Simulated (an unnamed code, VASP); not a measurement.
**SiO2: VASP beside the unnamed code**

File POSCAR:

```
SiO2
1.0
    0.0000000000      2.2641691173      2.2641691173
    2.2188857349      0.0000000000      2.2641691173
    2.2188857349      2.2641691173      0.0000000000
Si O
1 2
Direct
    0.0000000000      0.0000000000      0.0000000000
    0.2500000000      0.2500000000      0.2500000000
    0.7500000000      0.7500000000      0.7500000000
```

The input INCAR.step1:

```
SYSTEM = SiO2
PREC     = Accurate       ! precision mode
ENCUT    = 520            ! plane-wave cutoff, eV
EDIFF    = 1E-5           ! SCF threshold, eV
ISMEAR   = 0              ! smearing method
SIGMA    = 0.01           ! smearing width, eV
LREAL    = .False.        ! projectors in reciprocal space
LASPH    = .True.         ! aspherical terms in the spheres
NELM     = 100            ! most SCF steps
ALGO     = Normal         ! electronic algorithm
ISIF     = 2              ! what is computed and relaxed
LWAVE    = .True.         ! write WAVECAR
GGA      = PE             ! functional
NBANDS   = 15             ! bands
```

The input INCAR.step2:

```
SYSTEM = SiO2
PREC     = Accurate       ! precision mode
ENCUT    = 520            ! plane-wave cutoff, eV
EDIFF    = 1E-6           ! SCF threshold, eV
ISMEAR   = 0              ! smearing method
SIGMA    = 0.01           ! smearing width, eV
LREAL    = .False.        ! projectors in reciprocal space
LASPH    = .True.         ! aspherical terms in the spheres
NELM     = 100            ! most SCF steps
ALGO     = Normal         ! electronic algorithm
ISIF     = 2              ! what is computed and relaxed
LWAVE    = .False.        ! write WAVECAR
LCHARG   = .True.         ! write CHGCAR
GGA      = PE             ! functional
LHFCALC  = .True.         ! exact exchange
HFSCREEN = 0.2079         ! screening, 1/A
PRECFOCK = Normal       
LELF     = .True.         ! ELF
LVHAR    = .True.       
ISTART   = 1            
NBANDS   = 15             ! bands
```

Contents of KPOINTS:

```
Automatic mesh
0
Gamma
  6 6 6
  0 0 0
```

Input for the unnamed code:

```yaml
crystal:
  lattice:
    - [0.0, 2.2641691173, 2.2641691173]
    - [2.2188857349, 0.0, 2.2641691173]
    - [2.2188857349, 2.2641691173, 0.0]
  atoms:
    - { symbol: Si, position: [0.0, 0.0, 0.0] }
    - { symbol: O, position: [0.25, 0.25, 0.25] }
    - { symbol: O, position: [0.75, 0.75, 0.75] }
kpoints:
  mp_grid: { grid: [6, 6, 6] }
  band_path:
    path:
      - [0.0, 0.0, 0.0]
      - [0.5, 0.0, 0.5]
      - [0.625, 0.25, 0.625]
      - [0.375, 0.375, 0.75]
      - [0.5, 0.5, 0.5]
      - [0.5, 0.25, 0.75]
    npoints: 1
hamiltonian:
  xc: hse06
scf:
  occupations: { method: fixed }
  n_extra_bands: 4
output:
  forces: true
  stress: true
  eigenvalues: true
```

Change from the starting cell: uniaxial_x strain -2.0%.

Alike in both runs: task single point; functional HSE06; k mesh 6 × 6 × 6; no spin polarisation.

```csv
,VASP,unnamed code
version,VASP 6.6.1,unnamed code
potentials or method,"VASP PAW PBE potentials, release 64 (Si, O)","plane waves, PAW"
plane-wave cutoff (eV),520,420
occupations,"gaussian, width 0.01 eV",fixed
valence electrons in the cell,16,16
```

```csv
,VASP,unnamed code,unnamed code less VASP
gap on the k mesh at the Fermi level (eV),3.16,3.19,+0.031
pressure (GPa),2.7,2.4,-0.33
"traceless stress, the component that is largest in VASP (GPa)",15.74,15.75,+0.009
```

The unnamed code's warnings: stress exchange threshold loose, stress scf threshold loose.
